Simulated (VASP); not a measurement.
Si6Ge:

```
CELL_PARAMETERS angstrom
-3.12367 3.12367 3.12367
3.12367 -3.12367 3.12367
3.12367 3.12367 -3.12367
ATOMIC_POSITIONS crystal
Si 0.00000 0.64118 0.64118
Si 0.00000 0.35882 0.35882
Si 0.64118 0.00000 0.64118
Si 0.35882 0.00000 0.35882
Si 0.64118 0.64118 0.00000
Si 0.35882 0.35882 0.00000
Ge 0.00000 0.00000 0.00000
```

The cell was generated, and may not be a known phase.

- Program: VASP 6.6.1
- Task: relaxation of cell and atoms
- Functional: PBE
- Potentials or basis: VASP PAW PBE potentials, release 64 (Si, Ge_d)
- Cutoff: 500 eV
- k mesh: 4 × 4 × 4
- Occupations: gaussian, width 0.2 eV
- Spin: no spin polarisation

At the start: pressure 47.8 GPa; volume 17.42 Å³/atom.

Problem. How do energy, volume and symmetry change on relaxing?

Solution. Over 13 steps the energy falls by 1197.5 meV/atom and the volume is 24.80 Å³/atom (+42.4 %); space group Im-3m (No. 229, to 0.1 Å) before and after.

Step by step:
```tsv
step	energy change (eV)	largest force (eV/Å)	pressure (GPa)	volume (Å³)
1	0.0000	12.5373	47.80	121.91
2	-1.3988	5.4885	13.14	238.51
3	-1.9156	5.1684	12.78	229.08
4	-2.3547	4.9059	12.47	220.78
5	-4.6794	4.3663	11.41	166.49
6	-6.2663	3.4106	14.64	143.05
7	-5.9580	1.1179	22.77	132.20
8	-6.2858	3.0980	15.96	140.81
9	-8.1031	0.8803	-3.52	188.91
10	-8.1954	1.0495	-1.34	177.05
11	-8.3691	0.2323	0.61	171.64
12	-8.3707	0.1166	0.89	171.08
13	-8.3828	0.0231	0.33	173.60
```

Final structure:
```
Si Ge
1.0
    -3.51420    3.51420    3.51420
     3.51420   -3.51420    3.51420
     3.51420    3.51420   -3.51420
Si Ge
6 1
Cartesian
  4.6160 0.0000 0.0000
  2.4124 0.0000 0.0000
  0.0000 4.6160 0.0000
  0.0000 2.4124 0.0000
  0.0000 0.0000 4.6160
  0.0000 0.0000 2.4124
  0.0000 0.0000 0.0000
```

Caveat: the volume moved by over 15 % at a fixed basis, so the end points are rough; the highest band is partly filled, so the run has too few bands.

Timing: the PBE cell relaxation behind this (7 atoms in its input) took 5 min on one MPI rank of Intel Xeon 8481C. Command: `mpirun -np 1 vasp_std > vasp.out`. The host was shared, so the time is rough.
